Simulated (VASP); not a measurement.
# Cd (Fd-3m) in VASP: a series of runs, part 2 of 2

VASP 6.6.1.

## Step 3: Relaxation of cell and atoms, BLYP

This run uses another cell than the first one, of 29.14 Å³/atom.

Input file INCAR:

```
SYSTEM = Cd
  PREC = Accurate
  ENCUT = 600
  EDIFF = 1E-6
  ISMEAR = -1
  SIGMA = 0.1
  LREAL = .FALSE.
  LASPH = .TRUE.
  NELM = 100
  ALGO = Normal
  ISIF = 3
  LWAVE = .FALSE.
  LCHARG = .FALSE.
  GGA = B5
  ALDAX = 1.0
  AGGAX = 1.0
  AGGAC = 1.0
  ALDAC = 0.0
  IBRION = 2
  NSW = 80
  EDIFFG = -0.01
```

Input file KPOINTS:

```
Automatic mesh
0
G
  9 9 9
  0 0 0
```

Input file POSCAR:

```
Cd
1.0
    0.0000000000      3.0772608027      3.0772608027
    3.0772608027      0.0000000000      3.0772608027
    3.0772608027      3.0772608027      0.0000000000
Cd
2
Direct
    0.1250000000      0.1250000000      0.1250000000
    0.8750000000      0.8750000000      0.8750000000
```

Potentials or basis: VASP PAW PBE potentials, release 64 (Cd).

On the command line:

```console
cat potpaw_PBE.64/Cd/POTCAR > POTCAR
mpirun -np 1 vasp_std > vasp.out
```

OUTCAR:

```text
SYSTEM = Cd
   PREC = Accurate
   ENCUT = 600
   EDIFF = 1E-6
   ISMEAR = -1
   LREAL = .FALSE.
   LASPH = .TRUE.
   NELM = 100
   ISIF = 3
   GGA = B5
   IBRION = 2
   NSW = 80
   EDIFFG = -0.01

 ion  position               nearest neighbor table
   1  0.125  0.125  0.125-   2 2.66   2 2.66   2 2.66   2 2.66
   2  0.875  0.875  0.875-   1 2.66   1 2.66   1 2.66   1 2.66

  LATTYP: Found a face centered cubic cell.
 ALAT       =     6.1545216054

  Lattice vectors:

 A1 = (   0.0000000000,   3.0772608027,   3.0772608027)
 A2 = (   3.0772608027,   0.0000000000,   3.0772608027)
 A3 = (   3.0772608027,   3.0772608027,   0.0000000000)

Analysis of symmetry for initial positions (statically):
=====================================================================
 Subroutine PRICEL returns:
 Original cell was already a primitive cell.

 Routine SETGRP: Setting up the symmetry group for a
 face centered cubic supercell.

 Subroutine GETGRP returns: Found 48 space group operations
 (whereof 12 operations were pure point group operations)
 out of a pool of 48 trial point group operations.

The static configuration has the point symmetry D_3d.
 The point group associated with its full space group is O_h .

Analysis of symmetry for dynamics (positions and initial velocities):
=====================================================================
 Subroutine PRICEL returns:
 Original cell was already a primitive cell.

 Routine SETGRP: Setting up the symmetry group for a
 face centered cubic supercell.

 Subroutine GETGRP returns: Found 48 space group operations
 (whereof 12 operations were pure point group operations)
 out of a pool of 48 trial point group operations.

The dynamic configuration has the point symmetry D_3d.
 The point group associated with its full space group is O_h .

 Subroutine INISYM returns: Found 48 space group operations
 (whereof 12 operations are pure point group operations),
 and found     1 'primitive' translations

----------------------------------------------------------------------------------------

                                     Primitive cell
[... 116 lines left out ...]
   GGA     = B5    functional components
   LHFCALC =     F    Hartree Fock is set to
   AEXX    =    0.0000 exact exchange contribution
   IVDW    =     0    specifies the selected vdW correction
   LEPSILON=     F    determine dielectric tensor
   LRPA    =     F    only Hartree local field effects (RPA)
 conjugate gradient relaxation of ions
 non-spin polarized calculation
  energy-cutoff  :      600.00
  volume of cell :       58.28
 maximum number of plane-waves:      1964
   NGX = 17   NGY = 17   NGZ = 17

--------------------------------------- Ionic step        1  -------------------------------------------

 number of electron      23.9999995 magnetization

 Free energy of the ion-electron system (eV)
  ---------------------------------------------------
  ext. energy  EPLUGINS =         0.00000000
  ---------------------------------------------------
  free energy    TOTEN  =         0.39373279 eV

  energy without entropy =        0.41921787  energy(sigma->0) =        0.40647533

------------------------ aborting loop because EDIFF is reached ----------------------------------------

  FORCE on cell =-STRESS in cart. coord.  units (eV):
  Direction    XX          YY          ZZ          XY          YZ          ZX
  --------------------------------------------------------------------------------------
  -------------------------------------------------------------------------------------
  Total        3.9896333      3.9896333      3.9896333      0.0000000      0.0000000      0.0000000
  in kB      109.6782862    109.6782862    109.6782862      0.0000000      0.0000000      0.0000000
  external PRESSURE =     109.6782862 kB  Pullay stress =       0.0000000 kB
[... 95 lines left out ...]
--------------------------------------- Ionic step        4  -------------------------------------------

 number of electron      23.9999980 magnetization

 E-fermi :  -0.0200     XC(G=0):  -6.8152

 val. band max:       -0.0203982548   @ k =  -0.3333   0.3333   0.1111
 cond. band min:       0.0344279608   @ k =  -0.3333   0.4444   0.1111
 fundamental gap:      0.0548262156
 Fermi energy:        -0.0200473189

 k-point     1 :       0.0000    0.0000    0.0000
  band No.  band energies     occupation
      1      -8.9950      2.00000
      2      -8.9950      2.00000
      3      -8.9950      2.00000
      4      -8.9564      2.00000
      5      -8.9564      2.00000
      6      -8.5260      2.00000
[... 482 lines left out ...]
--------------------------------------- Ionic step        5  -------------------------------------------

 number of electron      23.9999985 magnetization

 Free energy of the ion-electron system (eV)
  ---------------------------------------------------
  ext. energy  EPLUGINS =         0.00000000
  ---------------------------------------------------
  free energy    TOTEN  =        -0.22006905 eV

  energy without entropy =       -0.17914999  energy(sigma->0) =       -0.19960952

 E-fermi :   0.0474     XC(G=0):  -6.9211

 val. band max:        0.0355563045   @ k =  -0.3333   0.3333   0.1111
 cond. band min:       0.0860779585   @ k =  -0.3333   0.4444   0.1111
 fundamental gap:      0.0505216540
 Fermi energy:         0.0473997982

 k-point     1 :       0.0000    0.0000    0.0000
  band No.  band energies     occupation
      1      -8.9485      2.00000
      2      -8.9485      2.00000
      3      -8.9485      2.00000
      4      -8.9082      2.00000
      5      -8.9082      2.00000
      6      -8.4531      2.00000
[... 476 lines left out ...]
  FREE ENERGIE OF THE ION-ELECTRON SYSTEM (eV)
  ---------------------------------------------------
  free  energy   TOTEN  =        -0.2200690545 eV

  energy  without entropy=       -0.1791499859  energy(sigma->0) =       -0.19960952

 reached required accuracy - stopping structural energy minimisation
```

OSZICAR:

```text
N       E                     dE             d eps       ncg     rms          rms(c)
DAV:   1     0.175087120685E+03    0.17509E+03   -0.13877E+04  1120   0.160E+03
[... 45 lines left out ...]
DAV:   1    -0.461177257486E+00   -0.24290E+00   -0.49640E+00  1120   0.263E+01    0.335E+00
DAV:   2    -0.234766426285E+00    0.22641E+00   -0.79169E-01  1120   0.105E+01    0.850E-01
DAV:   3    -0.222522718238E+00    0.12244E-01   -0.33632E-02  1176   0.172E+00    0.672E-01
DAV:   4    -0.220096028068E+00    0.24267E-02   -0.29406E-03  1168   0.433E-01    0.918E-02
DAV:   5    -0.220063465797E+00    0.32562E-04   -0.10066E-04  1224   0.103E-01    0.356E-02
DAV:   6    -0.220068445374E+00   -0.49796E-05   -0.22218E-05  1136   0.311E-02    0.472E-03
DAV:   7    -0.220069054539E+00   -0.60916E-06   -0.49872E-07   920   0.784E-03
   5 F= -.22006905E+00 E0= -.19960952E+00  d E =-.613802E+00
```

Wall time 92 s (1 thread of Intel Xeon 6975P-C (Granite Rapids), shared host); peak memory 0.22 GiB.

Results:

```
Free energy                           : -0.2201 eV
Relaxed volume                        : 44.01 Å³/atom
Relaxed cell                          : a = 4.993 Å, b = 4.993 Å, c = 4.993 Å, α = 60.00°, β = 60.00°, γ = 60.00°
Space group after relaxing (to 0.1 Å) : Fd-3m (No. 227)
Energy gained by relaxing             : 306.9 meV/atom
Ionic steps                           : 5
Pressure after relaxing               : 0.0 GPa
Band gap on the k mesh                : zero (bands 12 and 13 overlap by 3.36 eV)
```

The path:
| step | energy change (eV) | largest force (eV/Å) | pressure (GPa) | volume (Å³) |
| --- | --- | --- | --- | --- |
| 1 | 0.0000 | 0.0000 | 10.97 | 58.28 |
| 2 | -0.5705 | 0.0000 | 1.46 | 76.78 |
| 3 | -0.6000 | 0.0000 | 0.72 | 81.16 |
| 4 | -0.6120 | 0.0000 | -0.22 | 90.43 |
| 5 | -0.6138 | 0.0000 | -0.01 | 88.01 |

Final structure:
```cif
data_structure
_symmetry_space_group_name_H-M 'P 1'
_symmetry_Int_Tables_number 1
_cell_length_a 4.9929
_cell_length_b 4.9929
_cell_length_c 4.9929
_cell_angle_alpha 60.000
_cell_angle_beta 60.000
_cell_angle_gamma 60.000
_cell_volume 88.01
loop_
_atom_site_label
_atom_site_type_symbol
_atom_site_fract_x
_atom_site_fract_y
_atom_site_fract_z
_atom_site_occupancy
Cd1 Cd 0.12500 0.12500 0.12500 1
Cd2 Cd 0.87500 0.87500 0.87500 1
```

Levels at points of the mesh, in eV from the Fermi level:
```
           k point  band 8  band 9  band 10  band 11  band 12  band 13  band 14  band 15  band 16
(0.00, 0.00, 0.00)   -8.50   -8.42    -8.42    -5.81     3.17     3.54     3.54     3.54     4.78
```

Caveat: the volume moved by over 15 % at a fixed basis, so the end points are rough; the PAW data sets were made with another functional, which shifts forces and pressure a little.

## Step 4: Single point, BLYP

This run uses another cell than the first one, of 44.29 Å³/atom.

Input file INCAR:

```
SYSTEM = Cd
AGGAC = 1.0
AGGAX = 1.0
ALDAC = 0.0
ALDAX = 1.0
ALGO = Normal
EDIFF = 1E-6
ENCUT = 520
GGA = B5
ISIF = 2
ISMEAR = -1
LASPH = .True.
LCHARG = .True.
LELF = .True.
LREAL = .False.
LVHAR = .True.
LWAVE = .False.
NBANDS = 19
NELM = 60
PREC = Accurate
SIGMA = 0.1
```

Input file KPOINTS:

```
k-points
0
Gamma
  9 9 9
  0 0 0
```

Input file POSCAR:

```
Cd
1.0
    0.0000000000      3.5381217561      3.5381217561
    3.5381217561      0.0000000000      3.5381217561
    3.5381217561      3.5381217561      0.0000000000
Cd
2
Direct
    0.1250000000      0.1250000000      0.1250000000
    0.8750000000      0.8750000000      0.8750000000
```

Potentials or basis: VASP PAW PBE potentials, release 64 (Cd).

On the command line:

```console
cat potpaw_PBE.64/Cd/POTCAR > POTCAR
mpirun -np 1 vasp_std > vasp.out
```

OUTCAR:

```text
SYSTEM = Cd
   EDIFF = 1E-6
   ENCUT = 520
   GGA = B5
   ISIF = 2
   ISMEAR = -1
   LASPH = .True.
   LREAL = .False.
   NELM = 60
   PREC = Accurate

 ion  position               nearest neighbor table
   1  0.125  0.125  0.125-   2 3.06   2 3.06   2 3.06   2 3.06
   2  0.875  0.875  0.875-   1 3.06   1 3.06   1 3.06   1 3.06

  LATTYP: Found a face centered cubic cell.
 ALAT       =     7.0762435122

  Lattice vectors:

 A1 = (   0.0000000000,   3.5381217561,   3.5381217561)
 A2 = (   3.5381217561,   0.0000000000,   3.5381217561)
 A3 = (   3.5381217561,   3.5381217561,   0.0000000000)

Analysis of symmetry for initial positions (statically):
=====================================================================
 Subroutine PRICEL returns:
 Original cell was already a primitive cell.

 Routine SETGRP: Setting up the symmetry group for a
 face centered cubic supercell.

 Subroutine GETGRP returns: Found 48 space group operations
 (whereof 12 operations were pure point group operations)
 out of a pool of 48 trial point group operations.

The static configuration has the point symmetry D_3d.
 The point group associated with its full space group is O_h .

Analysis of symmetry for dynamics (positions and initial velocities):
=====================================================================
 Subroutine PRICEL returns:
 Original cell was already a primitive cell.

 Routine SETGRP: Setting up the symmetry group for a
 face centered cubic supercell.

 Subroutine GETGRP returns: Found 48 space group operations
 (whereof 12 operations were pure point group operations)
 out of a pool of 48 trial point group operations.

The dynamic configuration has the point symmetry D_3d.
 The point group associated with its full space group is O_h .

 Subroutine INISYM returns: Found 48 space group operations
[... 111 lines left out ...]
   EFERMI =   0.00;   METHOD = LEGACY
   ISMEAR =    -1;   SIGMA  =   0.10  broadening in eV -4-tet -1-fermi 0-gaus
   EFERMI_NEDOS =   21; number of points for ismear=-14 and -15
   IALGO  =     38    algorithm
   IMIX   =      4    mixing-type and parameters
     AMIX     =   0.40;   BMIX     =  1.00
     AMIX_MAG =   1.60;   BMIX_MAG =  1.00
  volume/ion in A,a.u.               =      44.29       298.89
  Fermi-wavevector in a.u.,A,eV,Ry     =   1.059325  2.001834 15.268037  1.122169
  Thomas-Fermi vector in A             =   2.194666
   LORBIT       =      0    0 simple, 1 ext, 2 COOP (PROOUT), +10 PAW based schemes
   GGA     = B5    functional components
   LHFCALC =     F    Hartree Fock is set to
   AEXX    =    0.0000 exact exchange contribution
   IVDW    =     0    specifies the selected vdW correction
   LEPSILON=     F    determine dielectric tensor
   LRPA    =     F    only Hartree local field effects (RPA)
 non-spin polarized calculation
  energy-cutoff  :      520.00
  volume of cell :       88.58
 maximum number of plane-waves:      2421
 NGX is ok and might be reduce to    40

 number of electron      24.0000002 magnetization

 Free energy of the ion-electron system (eV)
  ---------------------------------------------------
  ext. energy  EPLUGINS =         0.00000000
  ---------------------------------------------------
  free energy    TOTEN  =        -0.22733754 eV

  energy without entropy =       -0.18678298  energy(sigma->0) =       -0.20706026

 E-fermi :   0.0309     XC(G=0):  -6.8959

 val. band max:        0.0219755520   @ k =  -0.3333   0.3333   0.1111
 cond. band min:       0.0735694924   @ k =  -0.3333   0.4444   0.1111
 fundamental gap:      0.0515939403
 Fermi energy:         0.0309131839

 k-point     1 :       0.0000    0.0000    0.0000
  band No.  band energies     occupation
      1      -8.9596      2.00000
      2      -8.9596      2.00000
      3      -8.9596      2.00000
      4      -8.9195      2.00000
      5      -8.9195      2.00000
      6      -8.4704      2.00000
[... 505 lines left out ...]
      6      -8.6016      2.00000
[... 11 lines left out ...]
     18       9.5405      0.00000
     19      10.3474      0.00000

 [... further k-points ...]

------------------------ aborting loop because EDIFF is reached ----------------------------------------

  FORCE on cell =-STRESS in cart. coord.  units (eV):
  Direction    XX          YY          ZZ          XY          YZ          ZX
  --------------------------------------------------------------------------------------
  -------------------------------------------------------------------------------------
  Total        0.0113508      0.0113508      0.0113508     -0.0000000     -0.0000000      0.0000000
  in kB        0.2052998      0.2052998      0.2052998     -0.0000000     -0.0000000      0.0000000
  external PRESSURE =       0.2052998 kB  Pullay stress =       0.0000000 kB

 VOLUME and BASIS-vectors are now :
 -----------------------------------------------------------------------------
  energy-cutoff  :      520.00
  volume of cell :       88.58
      direct lattice vectors                 reciprocal lattice vectors
     0.000000000  3.538121756  3.538121756    -0.141317918  0.141317918  0.141317918
     3.538121756  0.000000000  3.538121756     0.141317918 -0.141317918  0.141317918
     3.538121756  3.538121756  0.000000000     0.141317918  0.141317918 -0.141317918

 POSITION                                       TOTAL-FORCE (eV/Angst)
 -----------------------------------------------------------------------------------
      0.88453      0.88453      0.88453         0.000000      0.000000     -0.000000
      6.19171      6.19171      6.19171        -0.000000     -0.000000      0.000000
 -----------------------------------------------------------------------------------
    total drift:                                0.000000      0.000000     -0.000000

  FREE ENERGIE OF THE ION-ELECTRON SYSTEM (eV)
  ---------------------------------------------------
  free  energy   TOTEN  =        -0.2273375434 eV

  energy  without entropy=       -0.1867829825  energy(sigma->0) =       -0.20706026
```

stdout:

```text
POSCAR found type information on POSCAR Cd
 POSCAR found :  1 types and       2 ions
 scaLAPACK will be used
 -----------------------------------------------------------------------------
|                                                                             |
|                                                                             |
|     You enforced a specific xc type in the INCAR file but a different       |
|     I HOPE YOU KNOW WHAT YOU ARE DOING!                                     |
|                                                                             |
 -----------------------------------------------------------------------------

 LDA part: xc-table for (Slater(with rela. corr.)+VWN5), standard interpolation
 POSCAR, INCAR and KPOINTS ok, starting setup
 FFT: planning ... GRIDC
 FFT: planning ... GRID_SOFT
 FFT: planning ... GRID
 WAVECAR not read
 entering main loop
```

Wall time 55 s (1 thread of Intel Xeon 8481C, shared host); peak memory 0.25 GiB.

What came out:

* Free energy: -0.2273 eV
* Pressure: 0.0 GPa
* Band gap on the k mesh: zero (bands 12 and 13 overlap by 3.31 eV)

Levels at points of the mesh, in eV from the Fermi level:
| k point | band 8 | band 9 | band 10 | band 11 | band 12 | band 13 | band 14 | band 15 | band 16 | band 17 |
| --- | --- | --- | --- | --- | --- | --- | --- | --- | --- | --- |
| (0.00, 0.00, 0.00) | -8.50 | -8.42 | -8.42 | -5.79 | 3.12 | 3.52 | 3.52 | 3.52 | 4.75 | 4.75 |

Caveat: the PAW data sets were made with another functional, which shifts forces and pressure a little.

## Step 5: The runs side by side

```csv
task,cell,cutoff (eV),gap on the mesh (eV),pressure (GPa)
single point,"a = 5.196 Å, angles 60.0°, 2 atoms",520,none,-0.5
relaxation of cell and atoms,"relaxed from a = 4.352 Å, angles 60.0°, 2 atoms",600,none,0.0
single point,"a = 5.004 Å, angles 60.0°, 2 atoms",520,none,0.0
```

Alike in all rows: level BLYP; potentials or basis VASP PAW PBE potentials, release 64 (Cd); no spin polarisation; k mesh 9 × 9 × 9; smearing fermi-dirac 0.1 eV.

Caveats: the PAW data sets were made with another functional, which shifts forces and pressure a little; the volume moved by over 15 % at a fixed basis, so the end points are rough (at least some runs).

Absolute energies hang on the potentials; compare differences alone.

The gap in the log of VASP goes by the Fermi energy; the results here count the filled bands.